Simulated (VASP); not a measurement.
Set up this calculation in VASP 6.6.1, as the native input.

| Property | Result |
| --- | --- |
| Task | relaxation of cell and atoms |
| Functional | LDA |
| Potentials or basis | VASP PAW LDA potentials, release 64 (Pb_d, S) |
| Cutoff | 500 eV |
| k mesh | 4 × 4 × 4 |
| Occupations | fermi-dirac, width 0.02 eV |
| Spin | no spin polarisation |
| Dipole correction | no |
| Further INCAR settings | ALGO = Normal; EDIFF = 1e-07; IBRION = 2; EDIFFG = -0.02; NSW = 80; ISIF = 3 |

The structure of PbS lies in POSCAR:

```
PbS
1.0
    5.9300000000      0.0000000000      0.0000000000
    0.0000000000      5.9300000000      0.0000000000
    0.0000000000      0.0000000000      5.9300000000
Pb S
4 4
Direct
    0.0000000000      0.0000000000      0.0000000000
    0.0000000000      0.5000000000      0.5000000000
    0.5000000000      0.0000000000      0.5000000000
    0.5000000000      0.5000000000      0.0000000000
    0.5000000000      0.5000000000      0.5000000000
    0.0000000000      0.0000000000      0.5000000000
    0.0000000000      0.5000000000      0.0000000000
    0.5000000000      0.0000000000      0.0000000000
```

One way to write it, as run:

INCAR

```
SYSTEM = PbS
ALGO = Normal
EDIFF = 1E-7
EDIFFG = -0.02
ENCUT = 500
GGA_COMPAT = .False.
IBRION = 2
ISIF = 3
ISMEAR = -1
LASPH = .True.
LCHARG = .False.
LREAL = .False.
LWAVE = .False.
NELM = 120
NELMIN = 4
NSW = 80
PREC = Accurate
SIGMA = 0.02
```

KPOINTS

```
k-points
0
Gamma
  4 4 4
  0 0 0
```

Potentials or basis: VASP PAW LDA potentials, release 64 (Pb_d, S).

The run is started by

```console
$ cat potpaw_LDA.64/Pb_d/POTCAR potpaw_LDA.64/S/POTCAR > POTCAR
$ mpirun -np 1 vasp_std > vasp.out
```

Results of the run:

```yaml
Relaxed_volume: 25.02 Å³/atom
Relaxed_cell: a = 5.849 Å, b = 5.849 Å, c = 5.849 Å, α = 90.00°, β = 90.00°, γ = 90.00°
Space_group_after_relaxing_to_0.1_Å: Fm-3m (No. 225)
Energy_gained_by_relaxing: 7.8 meV/atom
Ionic_steps: 3
Pressure_after_relaxing: 0.0 GPa
Band_gap_on_the_k_mesh: 0.05 eV
```

Caveat: spin-orbit coupling is left out, which moves the levels of the heavy elements.

Wall time 2.6 min on 1 thread of Oxide Virtual Turin-like Processor, with other jobs on the host, peak memory 0.27 GiB.
